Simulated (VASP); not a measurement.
# PtPbS3 (Pm-3m) in VASP: single point with PBE

Aim: the single point of PtPbS3 with PBE.

All numbers are computed with VASP 6.6.1; they aren't measurements. Logs are shortened: lines on timing, memory, paths and dates and some standing lists are left out, and cuts for length are marked.

### Step 1. The cell of the first run

It takes space group Pm-3m (No. 221, cubic). Conventional cell: a = 4.684 Å, b = 4.684 Å, c = 4.684 Å, α = 90.00°, β = 90.00°, γ = 90.00°. Within 3.1 Å of Pt (site symmetry m-3m) lie 6 S at 2.34 Å. Within 4.4 Å of Pb (site symmetry m-3m) lie 12 S at 3.31 Å and 8 Pt at 4.06 Å. Within 3.1 Å of S (site symmetry 4/mmm) lie 2 Pt at 2.34 Å.

### Step 2. Single point, PBE

Contents of INCAR:

```
PREC = Accurate ; ENCUT = 500
EDIFF = 1E-6 ; ISMEAR = 0
SIGMA = 0.1 ; LREAL = False
LASPH = True ; NELM = 120
ALGO = Normal ; ISIF = 2
LWAVE = False ; LCHARG = True
GGA = PE ; LELF = True
LVHAR = True ; NBANDS = 29
GGA_COMPAT = False
```

Contents of KPOINTS:

```
regular mesh
0
Gamma
  4 4 4
```

Contents of POSCAR:

```
PtPbS3
1.0
    4.6841072600      0.0000000000      0.0000000000
    0.0000000000      4.6841072600      0.0000000000
    0.0000000000      0.0000000000      4.6841072600
Pt Pb S
1 1 3
Direct
    0.0000000000      0.0000000000      0.0000000000
    0.5000000000      0.5000000000      0.5000000000
    0.5000000000      0.0000000000      0.0000000000
    0.0000000000      0.5000000000      0.0000000000
    0.0000000000      0.0000000000      0.5000000000
```

Potentials or basis: VASP PAW PBE potentials, release 64 (Pt, Pb_d, S).

Command:

```sh
> cat potpaw_PBE.64/Pt/POTCAR potpaw_PBE.64/Pb_d/POTCAR potpaw_PBE.64/S/POTCAR > POTCAR
> mpirun -np 1 vasp_std > vasp.out
```

OUTCAR:

```text
PREC = Accurate
   ENCUT = 500
   EDIFF = 1E-6
   ISMEAR = 0
   LREAL = False
   LASPH = True
   NELM = 120
   ISIF = 2
   GGA = PE

 ion  position               nearest neighbor table
   1  0.000  0.000  0.000-   3 2.34   4 2.34   5 2.34   5 2.34   4 2.34   3 2.34
   2  0.500  0.500  0.500-   3 3.31   4 3.31   5 3.31   3 3.31   4 3.31   3 3.31   5 3.31   3 3.31
                             4 3.31   5 3.31   4 3.31   5 3.31
   3  0.500  0.000  0.000-   1 2.34   1 2.34   2 3.31   2 3.31   2 3.31   2 3.31
   4  0.000  0.500  0.000-   1 2.34   1 2.34   2 3.31   2 3.31   2 3.31   2 3.31
   5  0.000  0.000  0.500-   1 2.34   1 2.34   2 3.31   2 3.31   2 3.31   2 3.31

  LATTYP: Found a simple cubic cell.
 ALAT       =     4.6841072600

  Lattice vectors:

 A1 = (   4.6841072600,   0.0000000000,   0.0000000000)
 A2 = (   0.0000000000,   4.6841072600,   0.0000000000)
 A3 = (   0.0000000000,   0.0000000000,   4.6841072600)

Analysis of symmetry for initial positions (statically):
=====================================================================
 Subroutine PRICEL returns:
 Original cell was already a primitive cell.

 Routine SETGRP: Setting up the symmetry group for a
 simple cubic supercell.

 Subroutine GETGRP returns: Found 48 space group operations
 (whereof 48 operations were pure point group operations)
 out of a pool of 48 trial point group operations.

The static configuration has the point symmetry O_h .

Analysis of symmetry for dynamics (positions and initial velocities):
=====================================================================
 Subroutine PRICEL returns:
 Original cell was already a primitive cell.

 Routine SETGRP: Setting up the symmetry group for a
 simple cubic supercell.

 Subroutine GETGRP returns: Found 48 space group operations
 (whereof 48 operations were pure point group operations)
 out of a pool of 48 trial point group operations.

The dynamic configuration has the point symmetry O_h .

 Subroutine INISYM returns: Found 48 space group operations
 (whereof 48 operations are pure point group operations),
 and found     1 'primitive' translations

----------------------------------------------------------------------------------------

[... 81 lines left out ...]
   ENCUT  =  500.0 eV  36.75 Ry    6.06 a.u.   8.54  8.54  8.54*2*pi/ulx,y,z
   NELM   =    120;   NELMIN=  2; NELMDL= -5     # of ELM steps
   EDIFF  = 0.1E-05   stopping-criterion for ELM
   LREAL  =      F    real-space projection
   EDIFFG = 0.1E-04   stopping-criterion for IOM
   NSW    =      0    number of steps for IOM
   IBRION =     -1    ionic relax: 0-MD 1-quasi-New 2-CG
   NFREE  =      0    steps in history (QN), initial steepest desc. (CG)
   ISIF   =      2    stress and relaxation
   ISYM   =      2    0-nonsym 1-usesym 2-fastsym
   POTIM  = 0.5000    time-step for ionic-motion
   TEBEG  =    0.0;   TEEND  =   0.0 temperature during run
   PSTRESS=    0.0 pullay stress
   NELECT =      42.0000    total number of electrons
   NUPDOWN=      -1.0000    fix difference up-down
   EMIN   =  10.00;   EMAX   =-10.00  energy-range for DOS
   EFERMI =   0.00;   METHOD = LEGACY
   ISMEAR =     0;   SIGMA  =   0.10  broadening in eV -4-tet -1-fermi 0-gaus
   EFERMI_NEDOS =   21; number of points for ismear=-14 and -15
   IALGO  =     38    algorithm
   IMIX   =      4    mixing-type and parameters
     AMIX     =   0.40;   BMIX     =  1.00
     AMIX_MAG =   1.60;   BMIX_MAG =  1.00
  volume/ion in A,a.u.               =      20.55       138.71
  Fermi-wavevector in a.u.,A,eV,Ry     =   1.214874  2.295778 20.081082  1.475918
  Thomas-Fermi vector in A             =   2.350279
   LORBIT       =      0    0 simple, 1 ext, 2 COOP (PROOUT), +10 PAW based schemes
   GGA     = PE    functional components
   LHFCALC =     F    Hartree Fock is set to
   AEXX    =    0.0000 exact exchange contribution
   IVDW    =     0    specifies the selected vdW correction
   LEPSILON=     F    determine dielectric tensor
   LRPA    =     F    only Hartree local field effects (RPA)
 non-spin polarized calculation
 Gauss-broadening in eV      SIGMA  =   0.10
  energy-cutoff  :      500.00
  volume of cell :      102.77
 maximum number of plane-waves:      2624
 NGX is ok and might be reduce to    36

 number of electron      41.9999998 magnetization

 Free energy of the ion-electron system (eV)
  ---------------------------------------------------
  ext. energy  EPLUGINS =         0.00000000
  ---------------------------------------------------
  free energy    TOTEN  =       -21.60693697 eV

  energy without entropy =      -21.57152529  energy(sigma->0) =      -21.58923113

 E-fermi :   6.1588     XC(G=0): -10.5049

 val. band max:        6.1309659604   @ k =   0.5000   0.5000   0.2500
 cond. band min:       6.2033694532   @ k =   0.5000   0.5000   0.0000
 fundamental gap:      0.0724034928
 Fermi energy:         6.1587677584

 k-point     1 :       0.0000    0.0000    0.0000
  band No.  band energies     occupation
      1     -10.4479      2.00000
      2     -10.4479      2.00000
      3     -10.4277      2.00000
      4     -10.4277      2.00000
      5     -10.4277      2.00000
      6      -7.9727      2.00000
[... 309 lines left out ...]
     28      12.7378      0.00000
     29      12.7378      0.00000

------------------------ aborting loop because EDIFF is reached ----------------------------------------

  FORCE on cell =-STRESS in cart. coord.  units (eV):
  Direction    XX          YY          ZZ          XY          YZ          ZX
  --------------------------------------------------------------------------------------
  -------------------------------------------------------------------------------------
  Total        3.7348969      3.7348969      3.7348969      0.0000000     -0.0000000      0.0000000
  in kB       58.2248942     58.2248942     58.2248942      0.0000000     -0.0000000      0.0000000
  external PRESSURE =      58.2248942 kB  Pullay stress =       0.0000000 kB

 VOLUME and BASIS-vectors are now :
 -----------------------------------------------------------------------------
  energy-cutoff  :      500.00
  volume of cell :      102.77
      direct lattice vectors                 reciprocal lattice vectors
     4.684107260  0.000000000  0.000000000     0.213487853  0.000000000  0.000000000
     0.000000000  4.684107260  0.000000000     0.000000000  0.213487853  0.000000000
     0.000000000  0.000000000  4.684107260     0.000000000  0.000000000  0.213487853

 POSITION                                       TOTAL-FORCE (eV/Angst)
 -----------------------------------------------------------------------------------
      0.00000      0.00000      0.00000         0.000000      0.000000      0.000000
      2.34205      2.34205      2.34205         0.000000      0.000000      0.000000
      2.34205      0.00000      0.00000         0.000000      0.000000      0.000000
      0.00000      2.34205      0.00000         0.000000      0.000000      0.000000
      0.00000      0.00000      2.34205         0.000000      0.000000      0.000000
 -----------------------------------------------------------------------------------
    total drift:                                0.000000      0.000000      0.000000

  FREE ENERGIE OF THE ION-ELECTRON SYSTEM (eV)
  ---------------------------------------------------
  free  energy   TOTEN  =       -21.6069369688 eV

  energy  without entropy=      -21.5715252894  energy(sigma->0) =      -21.58923113
```

It took 33 s on 1 thread of Intel Xeon (Emerald Rapids), shared host; peak memory 0.22 GiB.

Results:

```
Free energy            : -21.6069 eV
Pressure               : 5.8 GPa
Band gap on the k mesh : zero (bands 21 and 22 overlap by 1.21 eV)
```

Caveat: the cell stands under pressure; spin-orbit coupling is left out, which moves the levels of the heavy elements.

The gap in the log of VASP goes by the Fermi energy; the results here count the filled bands.